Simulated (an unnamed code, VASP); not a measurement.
## Si3O: VASP beside the unnamed code

```
Si O
1.0
     2.74157    1.58285    3.84198
    -2.74157    1.58285    3.84198
     0.00000   -3.16569    3.84198
Si O
6 2
Direct
  0.02283 0.47717 0.75000
  0.75000 0.02283 0.47717
  0.47717 0.75000 0.02283
  0.97717 0.52283 0.25000
  0.25000 0.97717 0.52283
  0.52283 0.25000 0.97717
  0.50000 0.50000 0.50000
  0.00000 0.00000 0.00000
```

Alike in both runs: task electric field gradients; functional PBEsol; k mesh 12 × 12 × 12; occupations fermi-dirac, width 0.15 eV; no spin polarisation.

```csv
,VASP,unnamed code
version,VASP 6.6.1,unnamed code
potentials or method,"VASP PAW PBE potentials, release 64 (Si, O), cutoff 520 eV","scalar-relativistic, plane waves, PAW"
valence electrons in the cell,36,36
```

|  | VASP | unnamed code | unnamed code less VASP |
| --- | --- | --- | --- |
| gap on the k mesh at the Fermi level (eV) | none | none | - |
| pressure (GPa) | 0.1 | 0.0 | -0.14 |
| traceless stress, the component that is largest in VASP (GPa) | -0.05 | 0.00 | +0.052 |
| size of Vzz on the site where it differs most (V/Å²) | 46.8 | 45.9 | -0.87 |

VASP's potentials were made for PBE, not for PBEsol. A gap of «none» marks a metal or a gap that the smearing closes.

How long it took:

- unnamed code: 15 s of wall time on 2 threads of an Arm Neoverse V2, started by `dft run input.yaml --threads 2 --pin off --max-ram 6144MiB --backend cpu --events-out ev --progress --plain --runs-dir out`.

Each time is that of a single run on a host shared with other jobs, which can slow it. A run may also have computed things that aren't shown. The unnamed code was a development build.
